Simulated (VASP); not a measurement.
Tm3C2:

```xyz
5
Lattice="3.6937 0.0000 0.0000 -1.8468 3.1988 0.0000 0.0000 0.0000 9.3787" Properties=species:S:1:pos:R:3 pbc="T T T"
Tm    0.0000    0.0000    2.0574
Tm    0.0000    0.0000    7.3213
Tm    0.0000    0.0000    4.6894
C     0.0000    2.1325    4.6894
C     1.8468    1.0663    4.6894
```

The cell was generated, and may not be a known phase.

- Program: VASP 6.6.1
- Task: relaxation of cell and atoms
- Functional: PBE
- Potentials or basis: VASP PAW PBE potentials, release 64 (Tm_3, C), 4f in core
- Cutoff: 600 eV
- k mesh: 6 × 6 × 2
- Occupations: gaussian, width 0.1 eV
- Spin: no spin polarisation

At the start: pressure 17.5 GPa; volume 22.16 Å³/atom.

Question: How do energy, volume and symmetry change on relaxing?

Answer: Over 15 steps the energy falls by 530.7 meV/atom and the volume is 25.83 Å³/atom (+16.6 %); space group P6/mmm (No. 191, to 0.1 Å) before and after.

The path:
```csv
step,energy change (eV),largest force (eV/Å),pressure (GPa),volume (Å³)
1,0.0000,3.2526,17.54,110.81
2,-1.7040,0.8345,-4.08,154.44
3,-1.8289,1.1990,-1.14,142.97
4,-1.9933,0.9843,-0.70,140.98
5,-2.1316,0.7311,0.62,137.11
6,-2.2904,0.6984,-0.46,137.68
7,-2.5699,0.0178,-2.52,139.19
8,-2.5570,0.9131,-0.40,132.08
9,-2.5984,0.3423,-1.61,135.76
10,-2.6333,0.1656,-0.42,132.22
11,-2.6344,0.1285,-0.14,131.48
12,-2.6433,0.1209,-0.03,130.50
13,-2.6518,0.0702,0.38,127.68
14,-2.6525,0.0875,0.27,128.32
15,-2.6537,0.0384,-0.07,129.16
```

Final structure:
```
Tm C
1.0
     3.94793    0.00000    0.00000
    -1.97396    3.41900    0.00000
     0.00000    0.00000    9.56918
Tm C
3 2
Direct
  0.00000 0.00000 0.16154
  0.00000 0.00000 0.83846
  0.00000 0.00000 0.50000
  0.33333 0.66667 0.50000
  0.66667 0.33333 0.50000
```

Caveat: the volume moved by over 15 % at a fixed basis, so the end points are rough.

The PBE cell relaxation behind this (5 atoms in its input) took 9.1 min on one MPI rank of Intel Xeon 6975P-C (Granite Rapids). Command: `mpirun -np 1 vasp_std > vasp.out`. The host was shared with other jobs, which can slow a run.
